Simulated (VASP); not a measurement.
# MnS (F-43m) in VASP: notebook, part 3 of 3

VASP 6.6.1.

### Step 6. Relaxation of cell and atoms, LDA, target pressure 25 GPa, at which the enthalpy is minimised

This run uses another cell than the first one, of 13.80 Å³/atom, 0.976 times its volume.

Input file INCAR:

```
SYSTEM = MnS
PREC     = Accurate       ! precision mode
ENCUT    = 600            ! plane-wave cutoff, eV
EDIFF    = 1E-7           ! SCF threshold, eV
ISMEAR   = 0              ! smearing method
SIGMA    = 0.2            ! smearing width, eV
LREAL    = .FALSE.        ! projectors in reciprocal space
LASPH    = .TRUE.         ! aspherical terms in the spheres
NELM     = 80             ! most SCF steps
ALGO     = Normal         ! electronic algorithm
ISIF     = 3              ! what is computed and relaxed
LWAVE    = .FALSE.        ! write WAVECAR
LCHARG   = .FALSE.        ! write CHGCAR
GGA      = CA             ! functional
IBRION   = 2              ! ionic algorithm
NSW      = 80             ! ionic steps
EDIFFG   = -0.001         ! ionic threshold
PSTRESS  = 250.0
```

Input file KPOINTS:

```
regular mesh
0
G
  16 16 16
  0 0 0
```

Input file POSCAR:

```
MnS
1.0
    0.0000000000      2.3987929860      2.3987929860
    2.3987929860      0.0000000000      2.3987929860
    2.3987929860      2.3987929860      0.0000000000
Mn S
1 1
Direct
    0.0000000000      0.0000000000      0.0000000000
    0.7500000000      0.7500000000      0.7500000000
```

Potentials or basis: VASP PAW LDA potentials, release 64 (Mn_pv, S).

The run is started by

```
$ cat potpaw_LDA.64/Mn_pv/POTCAR potpaw_LDA.64/S/POTCAR > POTCAR
$ mpirun -np 1 vasp_std > vasp.out
```

OUTCAR:

```text
SYSTEM = MnS
   PREC = Accurate
   ENCUT = 600
   EDIFF = 1E-7
   ISMEAR = 0
   LREAL = .FALSE.
   LASPH = .TRUE.
   NELM = 80
   ISIF = 3
   GGA = CA
   IBRION = 2
   NSW = 80
   EDIFFG = -0.001
   PSTRESS = 250.0

 ion  position               nearest neighbor table
   1  0.000  0.000  0.000-   2 2.08   2 2.08   2 2.08   2 2.08
   2  0.750  0.750  0.750-   1 2.08   1 2.08   1 2.08   1 2.08

  LATTYP: Found a face centered cubic cell.
 ALAT       =     4.7975859720

  Lattice vectors:

 A1 = (   0.0000000000,   2.3987929860,   2.3987929860)
 A2 = (   2.3987929860,   0.0000000000,   2.3987929860)
 A3 = (   2.3987929860,   2.3987929860,   0.0000000000)

Analysis of symmetry for initial positions (statically):
=====================================================================
 Subroutine PRICEL returns:
 Original cell was already a primitive cell.

 Routine SETGRP: Setting up the symmetry group for a
 face centered cubic supercell.

 Subroutine GETGRP returns: Found 24 space group operations
 (whereof 24 operations were pure point group operations)
 out of a pool of 48 trial point group operations.

The static configuration has the point symmetry T_d .

Analysis of symmetry for dynamics (positions and initial velocities):
=====================================================================
 Subroutine PRICEL returns:
 Original cell was already a primitive cell.

 Routine SETGRP: Setting up the symmetry group for a
 face centered cubic supercell.

 Subroutine GETGRP returns: Found 24 space group operations
 (whereof 24 operations were pure point group operations)
 out of a pool of 48 trial point group operations.

The dynamic configuration has the point symmetry T_d .

 Subroutine INISYM returns: Found 24 space group operations
 (whereof 24 operations are pure point group operations),
 and found     1 'primitive' translations

----------------------------------------------------------------------------------------

[... 136 lines left out ...]
  ---------------------------------------------------
  ext. energy  EPLUGINS =         0.00000000
  ---------------------------------------------------
  free energy    TOTEN  =       -15.58187299 eV

  energy without entropy =      -15.53830582  energy(sigma->0) =      -15.56008941

------------------------ aborting loop because EDIFF is reached ----------------------------------------

  FORCE on cell =-STRESS in cart. coord.  units (eV):
  Direction    XX          YY          ZZ          XY          YZ          ZX
  --------------------------------------------------------------------------------------
  -------------------------------------------------------------------------------------
  Total        1.4239405      1.4239405      1.4239405      0.0000000      0.0000000     -0.0000000
  in kB       82.6407235     82.6407235     82.6407235      0.0000000      0.0000000     -0.0000000
  external PRESSURE =    -167.3592765 kB  Pullay stress =     250.0000000 kB
[... 25 lines left out ...]
--------------------------------------- Ionic step        2  -------------------------------------------

 number of electron      18.9999995 magnetization

 E-fermi :  11.3188     XC(G=0): -13.1508

 val. band max:       11.3169478500   @ k =  -0.3125   0.3125   0.0625
 cond. band min:      11.3247152230   @ k =  -0.2500   0.3750   0.1250
 fundamental gap:      0.0077673730
 Fermi energy:        11.3187963557

 k-point     1 :       0.0000    0.0000    0.0000
  band No.  band energies     occupation
      1     -36.0173      2.00000
      2     -36.0173      2.00000
      3     -36.0173      2.00000
      4      -5.6636      2.00000
      5       5.3895      2.00000
      6       5.3895      2.00000
      7       5.3895      2.00000
      8       9.9957      2.00000
      9       9.9957      2.00000
     10      16.9482      0.00000
     11      16.9482      0.00000
     12      16.9482      0.00000
     13      17.1295      0.00000
[... 439 lines left out ...]
  energy  without entropy=      -15.3608781930  energy(sigma->0) =      -15.38091790

  enthalpy is  TOTEN    =       -11.3811737697 eV   P V=        4.0197838424

[... ionic steps 4 to 11 ...]

--------------------------------------- Ionic step       12  -------------------------------------------

 number of electron      18.9999993 magnetization

------------------------ aborting loop because EDIFF is reached ----------------------------------------
[... 71 lines left out ...]
--------------------------------------- Ionic step       14  -------------------------------------------

 number of electron      18.9999993 magnetization

 Free energy of the ion-electron system (eV)
  ---------------------------------------------------
  ext. energy  EPLUGINS =         0.00000000
  ---------------------------------------------------
  free energy    TOTEN  =       -15.38707492 eV

  energy without entropy =      -15.34716886  energy(sigma->0) =      -15.36712189

 E-fermi :   9.2602     XC(G=0): -12.3886

 val. band max:        9.2535955411   @ k =  -0.2500   0.3750   0.1250
 cond. band min:       9.2620792820   @ k =   0.4375   0.3125   0.0000
 fundamental gap:      0.0084837409
 Fermi energy:         9.2602362565

 k-point     1 :       0.0000    0.0000    0.0000
  band No.  band energies     occupation
      1     -38.0337      2.00000
      2     -38.0337      2.00000
      3     -38.0337      2.00000
      4      -6.8351      2.00000
      5       3.9604      2.00000
      6       3.9604      2.00000
      7       3.9604      2.00000
      8       8.2621      2.00000
      9       8.2621      2.00000
     10      13.9591      0.00000
     11      13.9591      0.00000
     12      13.9591      0.00000
     13      14.0523      0.00000
[... 401 lines left out ...]
  energy  without entropy=      -15.3471688613  energy(sigma->0) =      -15.36712189

  enthalpy is  TOTEN    =       -11.3814377812 eV   P V=        4.0056371344

 reached required accuracy - stopping structural energy minimisation
```

Run time: 5.4 min. Hardware: 1 thread of Intel Xeon Platinum 8488C (Sapphire Rapids), shared host; peak memory 0.2 GiB.

What came out:

```yaml
Free_energy: -15.3871 eV
Relaxed_volume: 12.84 Å³/atom
Relaxed_cell: a = 3.311 Å, b = 3.311 Å, c = 3.311 Å, α = 60.00°, β = 60.00°, γ = 60.00°
Space_group_after_relaxing_to_0.05_Å: F-43m (No. 216)
Energy_change_on_relaxing_the_enthalpy_is_what_falls: +97.4 meV/atom
Ionic_steps: 14
Pressure_after_relaxing: 25.0 GPa
```

The path:
```tsv
step	energy change (eV)	largest force (eV/Å)	pressure (GPa)	volume (Å³)
1	0.0000	0.0000	8.26	27.61
2	1.2087	0.0000	75.08	22.24
3	0.1809	0.0000	24.08	25.76
4	0.1927	0.0000	24.89	25.68
5	0.1985	0.0000	25.10	25.65
6	0.1946	0.0000	25.10	25.67
7	0.1830	0.0000	24.57	25.75
8	0.1923	0.0000	24.59	25.69
9	0.1941	0.0000	24.93	25.68
10	0.1943	0.0000	24.96	25.67
11	0.1944	0.0000	24.97	25.67
12	0.1957	0.0000	25.03	25.67
13	0.1951	0.0000	25.02	25.67
14	0.1948	0.0000	25.01	25.67
```

Final structure:
```xyz
2
Lattice="0.0000 2.3414 2.3414 2.3414 0.0000 2.3414 2.3414 2.3414 0.0000" Properties=species:S:1:pos:R:3 pbc="T T T"
Mn    0.0000    0.0000    0.0000
S     3.5121    3.5121    3.5121
```

Caveat: the cell is relaxed towards a set pressure, so the enthalpy falls and the energy may rise; the run has no spin polarisation; semilocal functionals often make such compounds metallic where correlation or magnetic order opens a gap, which also shifts bond lengths.

### Step 7. The runs side by side

| task | spin | cell | k mesh | cutoff (eV) | gap on the mesh (eV) | pressure (GPa) |
| --- | --- | --- | --- | --- | --- | --- |
| single point | off | a = 3.420 Å, angles 60.0°, 2 atoms | 14 × 14 × 14 | 520 | none | 3.7 |
| single point | off | a = 3.466 Å, angles 60.0°, 2 atoms | 14 × 14 × 14 | 520 | none | -2.8 |
| single point | off | a = 3.310 Å, angles 60.0°, 2 atoms | 16 × 16 × 16 | 520 | none | 25.3 |
| single point | collinear, ferromagnetic start | a = 3.443 Å, angles 60.0°, 2 atoms | 14 × 14 × 14 | 520 | none | 0.4 |
| relaxation of cell and atoms | off | relaxed to 25 GPa from a = 3.392 Å, angles 60.0°, 2 atoms | 16 × 16 × 16 | 600 | none | 25.0 |

Alike in all rows: level LDA; potentials or basis VASP PAW LDA potentials, release 64 (Mn_pv, S); smearing gaussian 0.2 eV.

Caveats: semilocal functionals often make such compounds metallic where correlation or magnetic order opens a gap, which also shifts bond lengths; the cell is relaxed towards a set pressure, so the enthalpy falls and the energy may rise (some runs).

Absolute energies hang on the potentials; compare differences alone.
